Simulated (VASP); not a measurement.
A run of VASP 6.6.1 is set up as follows.

Contents of INCAR:

```
ALGO     = Fast           # electronic algorithm
EDIFF    = 1E-6           # SCF threshold, eV
ENCUT    = 520            # plane-wave cutoff, eV
GGA      = PE             # functional
ISIF     = 2              # what is computed and relaxed
ISMEAR   = 0              # smearing method
LASPH    = True           # aspherical terms in the spheres
LCHARG   = False          # write CHGCAR
LREAL    = False          # projectors in reciprocal space
LWAVE    = False          # write WAVECAR
NBANDS   = 19             # bands
NELM     = 60             # most SCF steps
PREC     = Accurate       # precision mode
SIGMA    = 0.15           # smearing width, eV
```

KPOINTS

```
k-points
0
Gamma
  18 18 10
```

The input POSCAR:

```
Ti
1.0
    2.9382568838      0.0000000000      0.0000000000
   -1.4691284419      2.5446051042      0.0000000000
    0.0000000000      0.0000000000      4.6505573013
Ti
2
Direct
    0.3333333333      0.6666666667      0.2500000000
    0.6666666667      0.3333333333      0.7500000000
```

Potentials or basis: VASP PAW PBE potentials, release 64 (Ti_sv).

Launch:

```console
$ cat potpaw_PBE.64/Ti_sv/POTCAR > POTCAR
$ mpirun -np 1 vasp_std > vasp.out
```

Problem. Predict the pressure.

Solution. -0.6 GPa.

Problem. Estimate the band gap on the k mesh.

Solution. Zero (bands 12 and 13 overlap by 1.10 eV).

The PBE single point behind this (2 atoms in its input) took 2.5 min on one MPI rank of Intel Xeon 6975P-C (Granite Rapids). The host was shared with other jobs.
